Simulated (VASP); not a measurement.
A run of VASP 6.6.1:

File INCAR:

```
SYSTEM = Ti3H
PREC = Accurate
ENCUT = 520
EDIFF = 1E-6
ISMEAR = 0
SIGMA = 0.1
LREAL = .FALSE.
LASPH = .TRUE.
NELM = 60
ALGO = Normal
ISIF = 2
LWAVE = .FALSE.
LCHARG = .FALSE.
LDIPOL = .TRUE.
IDIPOL = 3
DIPOL = 0.5 0.5 0.331
GGA = PE
NBANDS = 47
```

The input KPOINTS:

```
Automatic mesh
0
G
  6 6 1
  0 0 0
```

Contents of POSCAR:

```
Ti3H
1.0
    4.6037402166      0.0000000000      0.0000000000
   -2.3018701083      3.9869559800      0.0000000000
    0.0000000000      0.0000000000     22.4968207969
Ti H
6 2
Direct
    0.6666666667      0.3333333333      0.1778029010
    0.3333333333      0.6666666667      0.2195747826
    0.0000000000      0.0000000000      0.2613466643
    0.6666666667      0.3333333333      0.2980472831
    0.3333333333      0.6666666667      0.3304570154
    0.0000000000      0.0000000000      0.3776898467
    0.2757079166      0.7242920834      0.4932617323
    0.3909587501      0.6090412499      0.4932617323
```

Potentials or basis: VASP PAW PBE potentials, release 64 (Ti_sv, H).

Command:

```bash
$ cat potpaw_PBE.64/Ti_sv/POTCAR potpaw_PBE.64/H/POTCAR > POTCAR
$ mpirun -np 1 vasp_std > vasp.out
```

Hardware: 1 thread of AMD EPYC 9R45 96-Core Processor (Zen 5), on a shared host.

Problem. How long does it take, and how much memory?

Solution. It took 6.2 min on 1 thread of AMD EPYC 9R45 96-Core Processor (Zen 5), on a shared host, peak memory 0.53 GiB. Counts: scf iterations 32, k points 13.
